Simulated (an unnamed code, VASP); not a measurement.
# Ru: VASP beside the unnamed code

```xyz
2
Lattice="2.7059 0.0000 0.0000 -1.3530 2.3434 0.0000 0.0000 0.0000 4.2579" Properties=species:S:1:pos:R:3 pbc="T T T"
Ru    0.0000    1.5623    1.0645
Ru    1.3530    0.7811    3.1934
```

Alike in both runs: task single point; functional r2SCAN; k mesh 14 × 14 × 8; occupations fermi-dirac, width 0.1 eV; no spin polarisation.

```csv
,VASP,unnamed code
version,VASP 6.6.1,unnamed code
potentials or method,"VASP PAW PBE potentials, release 64 (Ru_sv)","plane waves (500 eV) with PAW, scalar-relativistic"
plane-wave cutoff (eV),620,500
valence electrons in the cell,32,32
```

```csv
,VASP,unnamed code,unnamed code less VASP
pressure (GPa),0.2,0.1,-0.13
"traceless stress, the component that is largest in VASP (GPa)",0.55,0.53,-0.015
```

VASP's potentials were made for PBE, not for r2SCAN.

Run times:

- unnamed code: 2 s of wall time on 2 threads of an Intel Xeon 6975P-C (Granite Rapids), started by `dft run input.yaml --threads 2 --pin off --max-ram 5120MiB --backend cpu --events-out ev --progress --plain --runs-dir out`.

Each run was timed once on a host shared with other jobs, which can slow it. A run may also have computed things that aren't shown. The unnamed code was a development build. These times show the scale of the cost.
